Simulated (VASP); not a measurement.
# KCl (Fm-3m) in VASP: notebook, part 2 of 2

VASP 6.6.1.

## Step 3: Relaxation of cell and atoms, LDA (31.77 Å³/atom)

Contents of POSCAR:

```
KCl
1.0
    0.0000000000      3.1673081569      3.1673081569
    3.1673081569      0.0000000000      3.1673081569
    3.1673081569      3.1673081569      0.0000000000
K Cl
1 1
Direct
    0.0000000000      0.0000000000      0.0000000000
    0.5000000000      0.5000000000      0.5000000000
```

Contents of INCAR.step1:

```
SYSTEM = KCl
GGA      = CA             ! functional
ISMEAR   = 0              ! smearing method
SIGMA    = 0.03           ! smearing width, eV
LWAVE    = .FALSE.        ! write WAVECAR
LCHARG   = .FALSE.        ! write CHGCAR
NSW      = 80             ! ionic steps
PREC     = Accurate       ! precision mode
LASPH    = .TRUE.         ! aspherical terms in the spheres
LREAL    = .FALSE.        ! projectors in reciprocal space
ALGO     = Normal         ! electronic algorithm
EDIFF    = 1E-7           ! SCF threshold, eV
NELM     = 120            ! most SCF steps
GGA_COMPAT= .FALSE.      
IBRION   = 2              ! ionic algorithm
ISIF     = 3              ! what is computed and relaxed
EDIFFG   = -0.002         ! ionic threshold
NELMIN   = 4            
ENCUT    = 690            ! plane-wave cutoff, eV
EFERMI   = MIDGAP       
POTIM    = 0.5            ! step
```

Contents of INCAR.step4:

```
SYSTEM = KCl
GGA      = CA             ! functional
ISMEAR   = 0              ! smearing method
SIGMA    = 0.03           ! smearing width, eV
LWAVE    = .FALSE.        ! write WAVECAR
LCHARG   = .FALSE.        ! write CHGCAR
PREC     = Accurate       ! precision mode
LASPH    = .TRUE.         ! aspherical terms in the spheres
LREAL    = .FALSE.        ! projectors in reciprocal space
ALGO     = Normal         ! electronic algorithm
EDIFF    = 1E-7           ! SCF threshold, eV
NELM     = 120            ! most SCF steps
GGA_COMPAT= .FALSE.      
ISIF     = 2              ! what is computed and relaxed
ENCUT    = 690            ! plane-wave cutoff, eV
EFERMI   = MIDGAP
```

Contents of KPOINTS:

```
Automatic mesh
0
Gamma
  8 8 8
  0 0 0
```

Potentials or basis: VASP PAW LDA potentials, release 64 (K_sv, Cl).

Started as:

```sh
$ cat potpaw_LDA.64/K_sv/POTCAR potpaw_LDA.64/Cl/POTCAR > POTCAR
$ cp INCAR.step1 INCAR
$ cp POSCAR.step1 POSCAR
$ mpirun -np 1 vasp_std > vasp.out
$ cp CONTCAR POSCAR
$ mpirun -np 1 vasp_std > vasp.out
$ cp CONTCAR POSCAR
$ mpirun -np 1 vasp_std > vasp.out
$ cp CONTCAR POSCAR
$ cp INCAR.step4 INCAR
$ mpirun -np 1 vasp_std > vasp.out
```

OUTCAR:

```text
SYSTEM = KCl
   GGA = CA
   ISMEAR = 0
   PREC = Accurate
   LASPH = .TRUE.
   LREAL = .FALSE.
   EDIFF = 1E-7
   NELM = 120
   ISIF = 2
   ENCUT = 690
   EFERMI = MIDGAP

 ion  position               nearest neighbor table
   1  0.000  0.000  0.000-   2 3.04   2 3.04   2 3.04   2 3.04   2 3.04   2 3.04
   2  0.500  0.500  0.500-   1 3.04   1 3.04   1 3.04   1 3.04   1 3.04   1 3.04

  LATTYP: Found a face centered cubic cell.
 ALAT       =     6.0872548416

  Lattice vectors:

 A1 = (   0.0000000000,   3.0436274208,   3.0436274208)
 A2 = (   3.0436274208,   0.0000000000,   3.0436274208)
 A3 = (   3.0436274208,   3.0436274208,   0.0000000000)

Analysis of symmetry for initial positions (statically):
=====================================================================
 Subroutine PRICEL returns:
 Original cell was already a primitive cell.

 Routine SETGRP: Setting up the symmetry group for a
 face centered cubic supercell.

 Subroutine GETGRP returns: Found 48 space group operations
 (whereof 48 operations were pure point group operations)
 out of a pool of 48 trial point group operations.

The static configuration has the point symmetry O_h .

Analysis of symmetry for dynamics (positions and initial velocities):
=====================================================================
 Subroutine PRICEL returns:
 Original cell was already a primitive cell.

 Routine SETGRP: Setting up the symmetry group for a
 face centered cubic supercell.

 Subroutine GETGRP returns: Found 48 space group operations
 (whereof 48 operations were pure point group operations)
 out of a pool of 48 trial point group operations.

The dynamic configuration has the point symmetry O_h .

 Subroutine INISYM returns: Found 48 space group operations
 (whereof 48 operations are pure point group operations),
 and found     1 'primitive' translations

----------------------------------------------------------------------------------------

                                     Primitive cell

  volume of cell :      56.3903

  direct lattice vectors                    reciprocal lattice vectors
     0.000000000  3.043627421  3.043627421    -0.164277663  0.164277663  0.164277663
     3.043627421  0.000000000  3.043627421     0.164277663 -0.164277663  0.164277663
     3.043627421  3.043627421  0.000000000     0.164277663  0.164277663 -0.164277663

  length of vectors
     4.304339177  4.304339177  4.304339177     0.284537259  0.284537259  0.284537259

  position of ions in fractional coordinates (direct lattice)
     0.000000000  0.000000000  0.000000000
     0.500000000  0.500000000  0.500000000

  ion indices of the primitive-cell ions
   primitive index   ion index
                 1           1
                 2           2

----------------------------------------------------------------------------------------

 KPOINTS: Automatic mesh

Automatic generation of k-mesh.
 Grid dimensions read from file:
 generate k-points for:    8    8    8

 Generating k-lattice:

  Cartesian coordinates                     Fractional coordinates (reciprocal lattice)
    -0.020534708  0.020534708  0.020534708     0.125000000  0.000000000  0.000000000
     0.020534708 -0.020534708  0.020534708     0.000000000  0.125000000  0.000000000
[... 42 lines left out ...]
   total plane-waves  NPLWV =  64000
   dimension x,y,z NGX =    40 NGY =   40 NGZ =   40
   dimension x,y,z NGXF=    80 NGYF=   80 NGZF=   80
   ions per type =               1   1
   NGX,Y,Z   is equivalent  to a cutoff of  15.45, 15.45, 15.45 a.u.
   NGXF,Y,Z  is equivalent  to a cutoff of  30.90, 30.90, 30.90 a.u.
 SYSTEM =  KCl
   PREC   = accura    normal or accurate (medium, high low for compatibility)
   ISTART =      0    job   : 0-new  1-cont  2-samecut
   ICHARG =      2    charge: 1-file 2-atom 10-const
   ISPIN  =      1    spin polarized calculation?
   LNONCOLLINEAR =      F non collinear calculations
   LSORBIT =      F    spin-orbit coupling
   LASPH  =      T    aspherical Exc in radial PAW
   ENCUT  =  690.0 eV  50.71 Ry    7.12 a.u.   9.22  9.22  9.22*2*pi/ulx,y,z
   NELM   =    120;   NELMIN=  2; NELMDL=  0     # of ELM steps
   EDIFF  = 0.1E-06   stopping-criterion for ELM
   LREAL  =      F    real-space projection
   EDIFFG = 0.1E-05   stopping-criterion for IOM
   NSW    =      0    number of steps for IOM
   IBRION =     -1    ionic relax: 0-MD 1-quasi-New 2-CG
   NFREE  =      0    steps in history (QN), initial steepest desc. (CG)
   ISIF   =      2    stress and relaxation
   ISYM   =      2    0-nonsym 1-usesym 2-fastsym
   POTIM  = 0.5000    time-step for ionic-motion
   TEBEG  =    0.0;   TEEND  =   0.0 temperature during run

   SCALEE = 1.0000    scale energy and forces
   PSTRESS=    0.0 pullay stress
   NELECT =      16.0000    total number of electrons
   NUPDOWN=      -1.0000    fix difference up-down
   EMIN   =  10.00;   EMAX   =-10.00  energy-range for DOS
   EFERMI =   0.00;   METHOD = MIDGAP
   ISMEAR =     0;   SIGMA  =   0.03  broadening in eV -4-tet -1-fermi 0-gaus
   EFERMI_NEDOS =   21; number of points for ismear=-14 and -15
   IALGO  =     38    algorithm
   IMIX   =      4    mixing-type and parameters
     AMIX     =   0.40;   BMIX     =  1.00
     AMIX_MAG =   1.60;   BMIX_MAG =  1.00
  volume/ion in A,a.u.               =      28.20       190.27
  Fermi-wavevector in a.u.,A,eV,Ry     =   1.075755  2.032882 15.745324  1.157249
  Thomas-Fermi vector in A             =   2.211620
   LORBIT       =      0    0 simple, 1 ext, 2 COOP (PROOUT), +10 PAW based schemes
   GGA     = CA    functional components
   LHFCALC =     F    Hartree Fock is set to
   AEXX    =    0.0000 exact exchange contribution
   IVDW    =     0    specifies the selected vdW correction
   LEPSILON=     F    determine dielectric tensor
   LRPA    =     F    only Hartree local field effects (RPA)

   CSHIFT  =0.1000    complex shift for real part using Kramers Kronig

   OMEGAMAX=  -1.0    maximum frequency
 non-spin polarized calculation
 Gauss-broadening in eV      SIGMA  =   0.03
  energy-cutoff  :      690.00
  volume of cell :       56.39
 maximum number of plane-waves:      2337
 NGX is ok and might be reduce to    40

 number of electron      16.0000000 magnetization

 Free energy of the ion-electron system (eV)
  ---------------------------------------------------
  ext. energy  EPLUGINS =         0.00000000
  ---------------------------------------------------
  free energy    TOTEN  =        -7.40814753 eV

  energy without entropy =       -7.40814753  energy(sigma->0) =       -7.40814753

 E-fermi :   0.9000     XC(G=0):  -8.5295

 val. band max:       -1.6478798750   @ k =   0.0000   0.0000   0.0000
 cond. band min:       3.4479776258   @ k =   0.0000   0.0000   0.0000
 fundamental gap:      5.0958575009
 Fermi energy:         0.9000488754

 k-point     1 :       0.0000    0.0000    0.0000
  band No.  band energies     occupation
      1     -28.2620      2.00000
      2     -13.7998      2.00000
      3     -11.9624      2.00000
      4     -11.9624      2.00000
      5     -11.9624      2.00000
      6      -1.6479      2.00000
      7      -1.6479      2.00000
      8      -1.6479      2.00000
      9       3.4480      0.00000
     10       6.4619      0.00000
     11       6.4619      0.00000
     12       6.4619      0.00000
[... 331 lines left out ...]
 k-point    24 :      -0.3750    0.2500    0.1250
  band No.  band energies     occupation
      1     -28.2391      2.00000
      2     -13.9311      2.00000
      3     -12.0500      2.00000
      4     -12.0148      2.00000
      5     -11.7653      2.00000
      6      -2.6953      2.00000
      7      -2.1488      2.00000
      8      -2.0788      2.00000
      9       6.0481      0.00000
     10       6.5890      0.00000
     11       8.5716      0.00000
     12       8.6209      0.00000

 [... further k-points ...]

------------------------ aborting loop because EDIFF is reached ----------------------------------------

  FORCE on cell =-STRESS in cart. coord.  units (eV):
  Direction    XX          YY          ZZ          XY          YZ          ZX
  --------------------------------------------------------------------------------------
  -------------------------------------------------------------------------------------
  Total       -0.0000413     -0.0000413     -0.0000413      0.0000000      0.0000000      0.0000000
  in kB       -0.0011731     -0.0011731     -0.0011731      0.0000000      0.0000000      0.0000000
  external PRESSURE =      -0.0011731 kB  Pullay stress =       0.0000000 kB

 VOLUME and BASIS-vectors are now :
 -----------------------------------------------------------------------------
  energy-cutoff  :      690.00
  volume of cell :       56.39
      direct lattice vectors                 reciprocal lattice vectors
     0.000000000  3.043627421  3.043627421    -0.164277663  0.164277663  0.164277663
     3.043627421  0.000000000  3.043627421     0.164277663 -0.164277663  0.164277663
     3.043627421  3.043627421  0.000000000     0.164277663  0.164277663 -0.164277663

 POSITION                                       TOTAL-FORCE (eV/Angst)
 -----------------------------------------------------------------------------------
      0.00000      0.00000      0.00000        -0.000000     -0.000000     -0.000000
      3.04363      3.04363      3.04363         0.000000      0.000000      0.000000
 -----------------------------------------------------------------------------------
    total drift:                                0.000000     -0.000000     -0.000000

  FREE ENERGIE OF THE ION-ELECTRON SYSTEM (eV)
  ---------------------------------------------------
  free  energy   TOTEN  =        -7.4081475339 eV

  energy  without entropy=       -7.4081475339  energy(sigma->0) =       -7.40814753
```

Wall time 3.3 min (1 thread of Intel Xeon 6975P-C (Granite Rapids), shared host); peak memory 0.21 GiB.

What came out:

- Free energy: -7.4081 eV
- Relaxed volume: 28.20 Å³/atom
- Relaxed cell: a = 4.304 Å, b = 4.304 Å, c = 4.304 Å, α = 60.00°, β = 60.00°, γ = 60.00°
- Space group after relaxing (to 0.1 Å): Fm-3m (No. 225)
- Energy gained by relaxing: 26.9 meV/atom
- Ionic steps: 20
- Pressure after relaxing: 0.0 GPa
- Band gap on the k mesh: 5.10 eV

Step by step:
```tsv
step	energy change (eV)	largest force (eV/Å)	pressure (GPa)	volume (Å³)
1	0.0000	0.0000	-2.14	63.55
2	-0.0408	0.0000	-1.21	59.72
3	-0.0539	0.0000	-0.14	56.72
4	-0.0541	0.0000	0.02	56.35
5	-0.0540	0.0000	-0.04	56.48
6	-0.0540	0.0000	-0.04	56.48
7	-0.0540	0.0000	-0.04	56.48
8	-0.0540	0.0000	-0.04	56.48
9	-0.0540	0.0000	-0.04	56.48
10	-0.0540	0.0000	-0.04	56.48
11	-0.0540	0.0000	-0.04	56.48
12	-0.0540	0.0000	-0.04	56.48
13	-0.0540	0.0000	-0.04	56.48
14	-0.0540	0.0000	-0.04	56.47
15	-0.0540	0.0000	-0.04	56.47
16	-0.0541	0.0000	-0.04	56.46
17	-0.0541	0.0000	-0.03	56.43
18	-0.0541	0.0000	0.00	56.39
19	-0.0538	0.0000	0.00	56.39
20	-0.0538	0.0000	0.00	56.39
```

Final structure:
```
CELL_PARAMETERS angstrom
0.00000 3.04363 3.04363
3.04363 0.00000 3.04363
3.04363 3.04363 0.00000
ATOMIC_POSITIONS crystal
K 0.00000 0.00000 0.00000
Cl 0.50000 0.50000 0.50000
```

A k mesh can miss the band edges. Zero-point motion and thermal expansion aren't in these numbers.

## Step 4: Single point, LDA

This run uses another cell than the first one, of 29.90 Å³/atom.

Contents of INCAR:

```
ALGO = Normal
EDIFF = 1E-6
ENCUT = 500
GGA_COMPAT = F
ISIF = 2
ISMEAR = -1
LASPH = T
LCHARG = T
LELF = T
LREAL = F
LVHAR = T
LWAVE = F
NBANDS = 15
NELM = 120
PREC = Accurate
SIGMA = 0.05
```

Contents of KPOINTS:

```
k-points
0
Gamma
  7 7 7
```

Contents of POSCAR:

```
KCl
1.0
    0.0000000000      3.1039449222      3.1039449222
    3.1039449222      0.0000000000      3.1039449222
    3.1039449222      3.1039449222      0.0000000000
K Cl
1 1
Direct
    0.0000000000      0.0000000000      0.0000000000
    0.5000000000      0.5000000000      0.5000000000
```

Started as:

```sh
$ cat potpaw_LDA.64/K_sv/POTCAR potpaw_LDA.64/Cl/POTCAR > POTCAR
$ mpirun -np 1 vasp_std > vasp.out
```

Wall time 8.7 s (1 thread of Intel Xeon Platinum 8259CL at 2.50GHz (Skylake/Cascade Lake), shared host); peak memory 0.15 GiB.

The run converged. Its results:

```
Free energy            : -7.3940 eV
Pressure               : -1.3 GPa
Band gap on the k mesh : 4.88 eV
```

Levels at points of the mesh, in eV from the valence-band top:
| k point | band 4 | band 5 | band 6 | band 7 | band 8 | band 9 | band 10 | band 11 | band 12 | band 13 |
| --- | --- | --- | --- | --- | --- | --- | --- | --- | --- | --- |
| (0.00, 0.00, 0.00) | -10.44 | -10.44 | 0.00 | 0.00 | 0.00 | 4.88 | 8.10 | 8.10 | 8.10 | 9.06 |

## Step 5: The runs side by side

```tsv
task	level	potentials or basis	cell	k mesh	cutoff (eV)	smearing	dipole correction	grid for exact exchange (PRECFOCK)	share of exact exchange	tolerance level	purpose	gap on the mesh (eV)	pressure (GPa)
single point	PBE0	VASP PAW PBE potentials, release 64 (K_sv, Cl)	a = 4.479 Å, angles 60.0°, 2 atoms	4 × 4 × 4	520	fermi-dirac 0.05 eV	no	Normal	0.25	-	-	7.18	0.0
relaxation of cell and atoms	LDA	VASP PAW LDA potentials, release 64 (K_sv, Cl)	relaxed from a = 4.479 Å, angles 60.0°, 2 atoms	8 × 8 × 8	690	gaussian 0.03 eV	-	-	-	standard	cell	5.10	0.0
single point	LDA	VASP PAW LDA potentials, release 64 (K_sv, Cl)	a = 4.390 Å, angles 60.0°, 2 atoms	7 × 7 × 7	500	fermi-dirac 0.05 eV	no	-	-	-	-	4.88	-1.3
```

Alike in all rows: no spin polarisation.

Caveats: some runs use coarse meshes; the PAW data sets were made with another functional, which shifts forces and pressure a little (at least some runs).

Absolute energies hang on the potentials; compare differences alone.
